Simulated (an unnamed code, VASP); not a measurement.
# Two plane-wave programs on ZrO2

```
CELL_PARAMETERS angstrom
0.13996 2.64816 2.64816
2.64816 0.13996 2.64816
2.64816 2.64816 0.13996
ATOMIC_POSITIONS crystal
Zr 0.00000 0.00000 0.00000
O 0.24812 0.24812 0.24812
O 0.75188 0.75188 0.75188
```

Alike in both runs: functional PBEsol; k mesh 8 × 8 × 8; occupations gaussian, width 0.05 eV; no spin polarisation.

The unnamed code relaxed the structure, and its values are those at the end. VASP's run is a single point on that final structure, the one shown.

|  | VASP | unnamed code |
| --- | --- | --- |
| version | VASP 6.6.1 | unnamed code |
| potentials or method | VASP PAW PBE potentials, release 64 (Zr_sv, O), cutoff 600 eV | scalar-relativistic, plane waves, PAW |
| valence electrons in the cell | 24 | 24 |

VASP gave:

* gap on the k mesh at the Fermi level (eV): 3.23
* least direct gap on the mesh (eV): 3.62
* pressure (GPa): -10.7
* rms of the force components (eV/Å): 0.006

Q: Estimate the unnamed code's values.

A: gap on the k mesh at the Fermi level (eV): 3.24; least direct gap on the mesh (eV): 3.62; pressure (GPa): -10.9; rms of the force components (eV/Å): 0.000.

VASP's potentials were made for PBE, not for PBEsol. The unnamed code's warnings: stress scf threshold loose.

Run times:

|  | unnamed code | VASP |
| --- | --- | --- |
| wall time | 15 s | not given |
| run on | 1 thread | 1 core |
| processor | Arm Neoverse N1 | Intel Xeon 6975P-C (Granite Rapids) |
| launch command | `dft run input.yaml --threads 1 --pin off --max-ram 2048MiB --backend cpu --events-out ev --progress --plain --runs-dir out` | `mpirun -np 1 vasp_std > vasp.out` |

Each time is that of a single run on a shared host, so it is rough. The unnamed code's time covers its whole relaxation, of 3 steps. The unnamed code was a development build. These times show the scale of the cost.
